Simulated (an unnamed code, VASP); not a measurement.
Ag: VASP beside the unnamed code

```
Ag
1.0
     0.00000    1.99966    1.99966
     1.99966    0.00000    1.99966
     1.99966    1.99966    0.00000
Ag
1
Cartesian
  0.0000 0.0000 0.0000
```

Alike in both runs: task single point; functional LDA; k mesh 13 × 13 × 13; occupations methfessel-paxton of order 1, width 0.2 eV; no spin polarisation.

|  | VASP | unnamed code |
| --- | --- | --- |
| version | VASP 6.6.1 | unnamed code |
| potentials or method | VASP PAW LDA potentials, release 64 (Ag), cutoff 520 eV | plane waves (420 eV) with PAW, scalar-relativistic |
| valence electrons in the cell | 11 | 19 |

The unnamed code gave:

* pressure (GPa): 0.0

Task: What did VASP give for the same quantities?

Result: Pressure (GPa): 0.1.

LDA's correlation is that of Perdew and Zunger in VASP and of Perdew and Wang (1992) in the unnamed code. VASP's potentials hold 11 valence electrons a cell and the unnamed code's 19, so a difference there can come from the potentials and not from the codes.

Time and hardware:

- unnamed code: 0.56 s of wall time on 2 threads of an Intel Xeon 6975P-C (Granite Rapids), started by `dft run input.yaml --threads 2 --pin off --max-ram 5120MiB --backend cpu --events-out ev --progress --plain --runs-dir out`.

Each time is that of a single run on a host shared with other jobs, which can slow it. A run may also have computed things that aren't shown. The unnamed code was a development build.
